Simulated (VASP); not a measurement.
# BeZn15O15 (a cell with a defect) (vacancy hop of O beside Be) in VASP: a series of runs

BeZn15O15 (a cell with a defect) (vacancy hop of O beside Be) is run at these levels: PBE; tasks: single point.

Program: VASP 6.6.1. These are calculated values, not measurements. Logs are shortened: lines on timing, memory, paths and dates and some standing lists are left out, and cuts for length are marked.

### Step 1. The cell of the first run

The cell holds a defect, 31 atoms: a = 6.560 Å, b = 6.560 Å, c = 10.588 Å, α = 90.00°, β = 90.00°, γ = 120.00°.

### Step 2. Single point, PBE

INCAR reads:

```
SYSTEM = BeZn15O15
PREC = Accurate ; ENCUT = 520
EDIFF = 1E-6 ; ISMEAR = -1
SIGMA = 0.01 ; LREAL = Auto
LASPH = .True. ; NELM = 120
ALGO = Normal ; ISIF = 2
LWAVE = .False. ; LCHARG = .True.
GGA = PE ; LELF = .True.
LVHAR = .True. ; NBANDS = 157
NELECT = 270.0 ; GGA_COMPAT = .False.
```

KPOINTS reads:

```
regular mesh
0
Gamma
  1 1 1
  0 0 0
```

POSCAR reads:

```
BeZn15O15
1.0
    6.5598299812     -0.0000000007      0.0000000000
   -3.2799149912      5.6809794093      0.0000000000
    0.0000000000      0.0000000000     10.5880969600
Zn O Be
15 15 1
Direct
    0.3249338968      0.1628078753      0.2058328095
    0.1620686191      0.3328949389     -0.0045614036
    0.3519099021      0.1762887501      0.7486867719
    0.1415130053      0.3629206148      0.5149523073
    0.3337465392      0.6672074845      0.2424928690
    0.1620669854      0.8298492920     -0.0045557756
    0.3463615461      0.6735234831      0.7610717875
    0.1415241390      0.7793238788      0.5149360770
    0.8251641839      0.1692721277      0.2560251381
    0.6729279868      0.3368030126     -0.0030266894
    0.8321836699      0.1665067990      0.7497922805
    0.8251685358      0.6565931825      0.2560298866
    0.6748805602      0.8377785715      0.0062531673
    0.8321825580      0.6663396225      0.7497894494
    0.6625372801      0.8316164331      0.5055010333
    0.1565332473      0.3305095104      0.1890032987
    0.3362349352      0.1684546728      0.9367081015
    0.1761726967      0.3368039257      0.6909952128
    0.3366665164      0.6686741561      0.4338332956
    0.1565396903      0.8267070443      0.1890114773
    0.3387777946      0.6697286152      0.9454394058
    0.1761752520      0.8400387507      0.6909867451
    0.8133974090      0.1926970239      0.4517224821
    0.6607255928      0.3307141026      0.1862240767
    0.8319377895      0.1664288127      0.9344233348
    0.6800971073      0.3403902842      0.6596347245
    0.8134119219      0.6214009600      0.4517234784
    0.6729639750      0.8368275247      0.1975999814
    0.8319412369      0.6661866506      0.9344214744
    0.6701230994      0.8353970279      0.6882583782
    0.7407827234      0.3707380346      0.5158378388
```

Potentials or basis: VASP PAW PBE potentials, release 64 (Zn, O, Be).

Command:

```bash
$ cat potpaw_PBE.64/Zn/POTCAR potpaw_PBE.64/O/POTCAR potpaw_PBE.64/Be/POTCAR > POTCAR
$ mpirun -np 1 vasp_gam > vasp.out
```

OUTCAR:

```text
SYSTEM = BeZn15O15
   PREC = Accurate
   ENCUT = 520
   EDIFF = 1E-6
   ISMEAR = -1
   LREAL = Auto
   LASPH = .True.
   NELM = 120
   ISIF = 2
   GGA = PE
   NELECT = 270.0

 ion  position               nearest neighbor table
   1  0.325  0.163  0.206-  20 1.92  16 1.92  24 1.92   6 2.92   2 2.92  10 2.97
   2  0.162  0.333  0.995-  25 1.98  21 1.99  17 2.02  16 2.05   1 2.92
   3  0.352  0.176  0.749-  17 1.99  18 2.01  22 2.01  26 2.09
   4  0.142  0.363  0.515-  18 1.90  19 1.96  23 1.98  31 2.65   8 2.73
   5  0.334  0.667  0.242-  28 1.98  16 2.00  20 2.00  19 2.03
   6  0.162  0.830  0.995-  29 1.98  21 1.99  17 2.02  20 2.05   1 2.92
   7  0.346  0.674  0.761-  21 1.95  30 1.99  22 2.05  18 2.05
   8  0.142  0.779  0.515-  22 1.90  19 1.96  27 1.98  31 2.65   4 2.73
   9  0.825  0.169  0.256-  28 1.99  24 1.99  16 2.01  23 2.08
  10  0.673  0.337  0.997-  25 1.99  29 1.99  24 2.01  17 2.02   1 2.97
  11  0.832  0.167  0.750-  25 1.95  30 1.99  18 2.05  26 2.08
  12  0.825  0.657  0.256-  28 1.99  24 1.99  20 2.01  27 2.08
  13  0.675  0.838  0.006-  21 2.02  25 2.02  29 2.02  28 2.03
  14  0.832  0.666  0.750-  29 1.95  30 1.99  22 2.05  26 2.08
  15  0.663  0.832  0.506-  30 1.94  19 2.00  23 2.14  27 2.14
  16  0.157  0.331  0.189-   1 1.92   5 2.00   9 2.01   2 2.05
[... 12 lines left out ...]
  29  0.832  0.666  0.934-  14 1.95   6 1.98  10 1.99  13 2.02
  30  0.670  0.835  0.688-  15 1.94  11 1.99  14 1.99   7 1.99
  31  0.741  0.371  0.516-  26 1.56  23 1.61  27 1.61   4 2.65   8 2.65

  LATTYP: Found a hexagonal cell.
 ALAT       =     6.5598299812
 C/A-ratio  =     1.6140810037

  Lattice vectors:

 A1 = (   6.5598299812,  -0.0000000007,   0.0000000000)
 A2 = (  -3.2799149912,   5.6809794093,   0.0000000000)
 A3 = (   0.0000000000,   0.0000000000,  10.5880969600)

Analysis of symmetry for initial positions (statically):
=====================================================================
 Subroutine PRICEL returns:
 Original cell was already a primitive cell.

 Routine SETGRP: Setting up the symmetry group for a
 hexagonal supercell.

 Subroutine GETGRP returns: Found  1 space group operations
 (whereof  1 operations were pure point group operations)
 out of a pool of 24 trial point group operations.

The static configuration has the point symmetry C_1 .

Analysis of symmetry for dynamics (positions and initial velocities):
=====================================================================
 Subroutine PRICEL returns:
 Original cell was already a primitive cell.

 Routine SETGRP: Setting up the symmetry group for a
 hexagonal supercell.

 Subroutine GETGRP returns: Found  1 space group operations
 (whereof  1 operations were pure point group operations)
 out of a pool of 24 trial point group operations.

The dynamic configuration has the point symmetry C_1 .

 Subroutine INISYM returns: Found  1 space group operations
 (whereof  1 operations are pure point group operations),
 and found     1 'primitive' translations

----------------------------------------------------------------------------------------

                                     Primitive cell

  volume of cell :     394.5788

  direct lattice vectors                    reciprocal lattice vectors
     6.559829981 -0.000000001  0.000000000     0.152442975  0.088012993  0.000000000
    -3.279914991  5.680979409  0.000000000     0.000000000  0.176025986  0.000000000
     0.000000000  0.000000000 10.588096960     0.000000000  0.000000000  0.094445678

  length of vectors
     6.559829981  6.559829982 10.588096960     0.176025986  0.176025986  0.094445678

  position of ions in fractional coordinates (direct lattice)
     0.324933897  0.162807875  0.205832810
     0.162068619  0.332894939  0.995438596
     0.351909902  0.176288750  0.748686772
     0.141513005  0.362920615  0.514952307
     0.333746539  0.667207484  0.242492869
     0.162066985  0.829849292  0.995444224
[... 23 lines left out ...]
     0.670123099  0.835397028  0.688258378
     0.740782723  0.370738035  0.515837839

[... 46 lines left out ...]
   TEBEG  =    0.0;   TEEND  =   0.0 temperature during run
   PSTRESS=    0.0 pullay stress
   NELECT =     270.0000    total number of electrons
   NUPDOWN=      -1.0000    fix difference up-down
   EMIN   =  10.00;   EMAX   =-10.00  energy-range for DOS
   EFERMI =   0.00;   METHOD = LEGACY
   ISMEAR =    -1;   SIGMA  =   0.01  broadening in eV -4-tet -1-fermi 0-gaus
   EFERMI_NEDOS =   21; number of points for ismear=-14 and -15
   IALGO  =     38    algorithm
   IMIX   =      4    mixing-type and parameters
     AMIX     =   0.40;   BMIX     =  1.00
     AMIX_MAG =   1.60;   BMIX_MAG =  1.00
  volume/ion in A,a.u.               =      12.73        85.90
  Fermi-wavevector in a.u.,A,eV,Ry     =   1.442619  2.726154 28.315742  2.081148
  Thomas-Fermi vector in A             =   2.561118
   LORBIT       =      0    0 simple, 1 ext, 2 COOP (PROOUT), +10 PAW based schemes
   GGA     = PE    functional components
   LHFCALC =     F    Hartree Fock is set to
   AEXX    =    0.0000 exact exchange contribution
   IVDW    =     0    specifies the selected vdW correction
   LEPSILON=     F    determine dielectric tensor
   LRPA    =     F    only Hartree local field effects (RPA)
 non-spin polarized calculation
  energy-cutoff  :      520.00
  volume of cell :      394.58
 maximum number of plane-waves:      5306
 NGX is ok and might be reduce to    50
   NGX = 25   NGY = 25   NGZ = 39

 number of electron     270.0000058 magnetization

 Free energy of the ion-electron system (eV)
  ---------------------------------------------------
  ext. energy  EPLUGINS =         0.00000000
  ---------------------------------------------------
  free energy    TOTEN  =      -136.94015627 eV

  energy without entropy =     -136.94015387  energy(sigma->0) =     -136.94015507

 E-fermi :   1.1444     XC(G=0): -10.2739

 val. band max:        1.0189530515   @ k =   0.0000   0.0000   0.0000
 cond. band min:       1.2676913682   @ k =   0.0000   0.0000   0.0000
 fundamental gap:      0.2487383168
 Fermi energy:         1.1444357356

 k-point     1 :       0.0000    0.0000    0.0000
  band No.  band energies     occupation
      1     -17.1203      2.00000
      2     -16.7471      2.00000
      3     -16.6268      2.00000
      4     -16.6091      2.00000
      5     -16.5402      2.00000
      6     -16.2748      2.00000
[... 139 lines left out ...]
    146       6.5577      0.00000
    147       6.6647      0.00000
 [bands above 147 left out]

------------------------ aborting loop because EDIFF is reached ----------------------------------------

  FORCE on cell =-STRESS in cart. coord.  units (eV):
  Direction    XX          YY          ZZ          XY          YZ          ZX
  --------------------------------------------------------------------------------------
  -------------------------------------------------------------------------------------
  Total       -4.7403119     -5.7065689    -18.4735033      0.8376041      0.7099850      1.2328533
  in kB      -19.2479195    -23.1713819    -75.0112040      3.4010708      2.8828767      5.0059703
  external PRESSURE =     -39.1435018 kB  Pullay stress =       0.0000000 kB

 VOLUME and BASIS-vectors are now :
 -----------------------------------------------------------------------------
  energy-cutoff  :      520.00
  volume of cell :      394.58
      direct lattice vectors                 reciprocal lattice vectors
     6.559829981 -0.000000001  0.000000000     0.152442975  0.088012993  0.000000000
    -3.279914991  5.680979409  0.000000000     0.000000000  0.176025986  0.000000000
     0.000000000  0.000000000 10.588096960     0.000000000  0.000000000  0.094445678

 POSITION                                       TOTAL-FORCE (eV/Angst)
 -----------------------------------------------------------------------------------
      1.59752      0.92491      2.17938         0.002339      0.001003      0.019240
     -0.02872      1.89117     10.53980         0.004460     -0.003545      0.005367
      1.73026      1.00149      7.92717         0.018486      0.010712     -0.006979
     -0.26205      2.06174      5.45236         0.022401     -0.017590     -0.034485
      0.00094      3.79039      2.56754        -0.003983     -0.001758      0.004295
     -1.65870      4.71436     10.53986        -0.000468      0.006352      0.004896
[... 23 lines left out ...]
      1.65586      4.74587      7.28735         0.002001      0.002179      0.013390
      3.64342      2.10616      5.46174        -0.017798     -0.010530      0.000381
 -----------------------------------------------------------------------------------
    total drift:                                0.019797      0.011387      0.005706

  FREE ENERGIE OF THE ION-ELECTRON SYSTEM (eV)
  ---------------------------------------------------
  free  energy   TOTEN  =      -136.9401562746 eV

  energy  without entropy=     -136.9401538653  energy(sigma->0) =     -136.94015507
```

Run time: 2 min. Hardware: 1 thread of Intel Xeon 6975P-C (Granite Rapids), shared host; peak memory 0.45 GiB.

What came out:

```yaml
Free_energy: -136.9402 eV
Largest_force: 0.050 eV/Å
```

Forces in eV/Å, atoms in the order of the input:
```
Zn   0.002  0.001  0.019
Zn   0.004 -0.004  0.005
Zn   0.018  0.011 -0.007
Zn   0.022 -0.018 -0.034
Zn  -0.004 -0.002  0.004
Zn   0.000  0.006  0.005
Zn  -0.007 -0.005 -0.013
Zn  -0.003  0.028 -0.035
Zn   0.001  0.004  0.022
Zn  -0.003 -0.001  0.003
Zn  -0.007  0.011 -0.015
Zn   0.004 -0.002  0.022
Zn   0.002  0.001  0.005
Zn   0.007 -0.012 -0.014
Zn   0.020  0.011 -0.038
O   -0.024  0.010  0.004
O    0.001  0.000  0.008
O    0.006  0.000  0.043
O    0.023  0.014 -0.042
O   -0.004 -0.025  0.005
O    0.007  0.004  0.026
O    0.002  0.004  0.044
O   -0.029 -0.020 -0.011
O    0.016  0.009  0.003
O   -0.003 -0.007  0.011
O   -0.001 -0.004 -0.030
O   -0.033 -0.016 -0.011
O    0.005  0.005 -0.004
O   -0.007  0.002  0.011
O    0.002  0.002  0.013
Be  -0.018 -0.011  0.000
```

Caveat: the k points lie up to 1.11 Å⁻¹ apart; the cell carries a net charge on a neutralising background, which shifts energy and pressure; the cell is charged against a uniform background, so pressure and absolute levels hang on convention.

### Step 3. Single point, PBE

INCAR reads:

```
SYSTEM = BeZn15O15
ALGO = Normal
EDIFF = 1E-6
ENCUT = 520
GGA = PE
GGA_COMPAT = .FALSE.
ISIF = 2
ISMEAR = -1
LASPH = .TRUE.
LCHARG = .FALSE.
LREAL = Auto
LWAVE = .FALSE.
NBANDS = 157
NELECT = 270.0
NELM = 120
PREC = Accurate
SIGMA = 0.01
```

KPOINTS reads:

```
k-points
0
G
  1 1 1
  0 0 0
```

POSCAR reads:

```
BeZn15O15
1.0
    6.5598299800      0.0000000000      0.0000000000
   -3.2799149900      5.6809794100      0.0000000000
    0.0000000000      0.0000000000     10.5880969600
Zn O Be
15 15 1
Direct
    0.3249338609      0.1628078423      0.2058328336
    0.1620685191      0.3328948872     -0.0045614429
    0.3519099214      0.1762887924      0.7486867593
    0.1415131235      0.3629206957      0.5149523111
    0.3337465829      0.6672074877      0.2424928681
    0.1620670482      0.8298493375     -0.0045557762
    0.3463615295      0.6735234761      0.7610717989
    0.1415241138      0.7793238948      0.5149360665
    0.8251642090      0.1692720446      0.2560251394
    0.6729279989      0.3368030162     -0.0030267007
    0.8321836599      0.1665068524      0.7497922460
    0.8251685845      0.6565931208      0.2560298617
    0.6748805404      0.8377786041      0.0062531539
    0.8321826206      0.6663396796      0.7497894126
    0.6625373393      0.8316164624      0.5055010376
    0.1565332120      0.3305095591      0.1890032749
    0.3362349765      0.1684547559      0.9367080824
    0.1761727288      0.3368038963      0.6909951833
    0.3366665492      0.6686741362      0.4338332958
    0.1565397282      0.8267070977      0.1890114916
    0.3387778700      0.6697287079      0.9454393965
    0.1761752641      0.8400387778      0.6909867777
    0.8133974470      0.1926970547      0.4517224406
    0.6607255297      0.3307141013      0.1862241163
    0.8319378050      0.1664288729      0.9344233470
    0.6800970598      0.3403902497      0.6596346847
    0.8134119795      0.6214009496      0.4517234795
    0.6729639628      0.8368275357      0.1976000038
    0.8319413465      0.6661867130      0.9344214581
    0.6701230163      0.8353969725      0.6882583365
    0.7407826377      0.3707380098      0.5158378338
```

Potentials or basis: VASP PAW PBE potentials, release 64 (Zn, O, Be).

Command:

```bash
$ cat potpaw_PBE.64/Zn/POTCAR potpaw_PBE.64/O/POTCAR potpaw_PBE.64/Be/POTCAR > POTCAR
$ mpirun -np 1 vasp_gam > vasp.out
```

Run time: 1.8 min. Hardware: 1 thread of Intel Xeon 6975P-C (Granite Rapids), shared host; peak memory 0.45 GiB.

It converged, with:

- Free energy: -136.9402 eV
- Largest force: 0.050 eV/Å

Forces on the atoms (eV/Å):
```
Zn   0.002  0.001  0.019
Zn   0.004 -0.004  0.005
Zn   0.018  0.011 -0.007
Zn   0.022 -0.018 -0.034
Zn  -0.004 -0.002  0.004
Zn   0.000  0.006  0.005
Zn  -0.007 -0.005 -0.013
Zn  -0.003  0.028 -0.035
Zn   0.001  0.004  0.022
Zn  -0.003 -0.001  0.003
Zn  -0.007  0.011 -0.015
Zn   0.004 -0.002  0.022
Zn   0.002  0.001  0.005
Zn   0.007 -0.012 -0.014
Zn   0.020  0.011 -0.038
O   -0.024  0.010  0.004
O    0.001  0.000  0.008
O    0.006  0.000  0.043
O    0.023  0.014 -0.042
O   -0.004 -0.025  0.005
O    0.007  0.004  0.026
O    0.002  0.004  0.044
O   -0.029 -0.020 -0.011
O    0.016  0.009  0.003
O   -0.003 -0.007  0.011
O   -0.001 -0.004 -0.030
O   -0.033 -0.016 -0.011
O    0.005  0.005 -0.004
O   -0.007  0.002  0.011
O    0.002  0.002  0.013
Be  -0.018 -0.011  0.000
```

Levels at points of the mesh, in eV from the Fermi level:
```
           k point  band 132  band 133  band 134  band 135  band 136  band 137  band 138  band 139
(0.00, 0.00, 0.00)     -0.51     -0.51     -0.14     -0.13      0.12      2.14      2.79      3.30
```

Caveat: the k points lie up to 1.11 Å⁻¹ apart; the cell carries a net charge on a neutralising background, which shifts energy and pressure; the cell is charged against a uniform background, so pressure and absolute levels hang on convention.

### Step 4. Single point, PBE

INCAR reads:

```
PREC = Accurate
ENCUT = 520
EDIFF = 1E-6
ISMEAR = -1
SIGMA = 0.01
LREAL = Auto
LASPH = True
NELM = 120
ALGO = Normal
ISIF = 2
LWAVE = False
LCHARG = False
GGA = PE
NBANDS = 157
NELECT = 270.0
GGA_COMPAT = False
```

KPOINTS reads:

```
regular mesh
0
Gamma
  1 1 1
```

POSCAR reads:

```
BeZn15O15
1.0
    6.5598299800      0.0000000000      0.0000000000
   -3.2799149900      5.6809794100      0.0000000000
    0.0000000000      0.0000000000     10.5880969600
Zn O Be
15 15 1
Direct
    0.3289314376      0.1677209036      0.2098101300
    0.1667837564      0.3335449512     -0.0093658946
    0.3431567981      0.1696005091      0.7275908059
    0.1649633162      0.3605466333      0.5113445807
    0.3330242102      0.6679570064      0.2462016555
    0.1690793608      0.8385506541     -0.0060724793
    0.3317476184      0.6658992626      0.7610141870
    0.1859988255      0.8311985767      0.5130938091
    0.8340450539      0.1733394770      0.2536999812
    0.6646622868      0.3345792799     -0.0049228865
    0.8397663265      0.1418644466      0.7591950688
    0.8340980601      0.6607117768      0.2568130997
    0.6646027268      0.8360121833      0.0161586167
    0.8413792687      0.7036883452      0.7651566689
    0.6757999480      0.8315833695      0.4955549633
    0.1625590951      0.3345028846      0.1806633437
    0.3402401685      0.1722241764      0.9130428288
    0.1508742468      0.3348030089      0.6943198601
    0.3425542471      0.6716810121      0.4341921893
    0.1636981569      0.8334103432      0.1846450790
    0.3385240854      0.6715611384      0.9458212404
    0.1464705625      0.8107100321      0.6976407590
    0.8290214669      0.1944525618      0.4444127229
    0.6628144684      0.3320159895      0.1843255693
    0.8263046368      0.1625416910      0.9390613854
    0.4501224323      0.2082973577      0.5504272413
    0.8290930439      0.6269163718      0.4479326189
    0.6747129694      0.8371260758      0.2029844464
    0.8282678935      0.6708001781      0.9450376246
    0.6614490779      0.8300466627      0.6838305342
    0.7016709304      0.3459211622      0.4836204296
```

Command:

```bash
$ cat potpaw_PBE.64/Zn/POTCAR potpaw_PBE.64/O/POTCAR potpaw_PBE.64/Be/POTCAR > POTCAR
$ mpirun -np 1 vasp_gam > vasp.out
```

Wall time 1.8 min (1 thread of Intel Xeon 6975P-C (Granite Rapids), shared host); peak memory 0.43 GiB.

It converged, with:

```
Free energy   : -136.7837 eV
Largest force : 0.237 eV/Å
```

Forces in eV/Å, atoms in the order of the input:
```
Zn   0.014 -0.002  0.061
Zn   0.038 -0.010  0.018
Zn  -0.020 -0.007 -0.014
Zn   0.023 -0.038 -0.037
Zn   0.000 -0.006  0.007
Zn   0.003  0.024 -0.002
Zn   0.008  0.006 -0.011
Zn  -0.003  0.088 -0.051
Zn   0.007  0.009  0.019
Zn  -0.004 -0.005  0.003
Zn   0.023 -0.008  0.040
Zn   0.016  0.002  0.014
Zn   0.011 -0.008  0.015
Zn   0.006 -0.030 -0.012
Zn   0.028  0.011 -0.021
O   -0.021  0.011  0.033
O    0.015  0.004  0.002
O    0.029  0.018  0.015
O    0.002  0.005 -0.021
O   -0.002 -0.027  0.008
O    0.019  0.006  0.017
O    0.025 -0.004 -0.004
O   -0.037 -0.007  0.025
O    0.028  0.017  0.013
O    0.017 -0.005  0.072
O   -0.113 -0.016 -0.208
O   -0.011 -0.006  0.014
O    0.009  0.002  0.017
O    0.003 -0.002  0.028
O   -0.033 -0.010 -0.013
Be  -0.079 -0.013 -0.028
```

Levels at points of the mesh, in eV from the Fermi level:
| k point | band 132 | band 133 | band 134 | band 135 | band 136 | band 137 | band 138 | band 139 |
| --- | --- | --- | --- | --- | --- | --- | --- | --- |
| (0.00, 0.00, 0.00) | -0.55 | -0.54 | -0.20 | -0.18 | 0.18 | 2.42 | 2.81 | 3.59 |

Caveat: the k points lie up to 1.11 Å⁻¹ apart; the cell carries a net charge on a neutralising background, which shifts energy and pressure; the cell is charged against a uniform background, so pressure and absolute levels hang on convention.
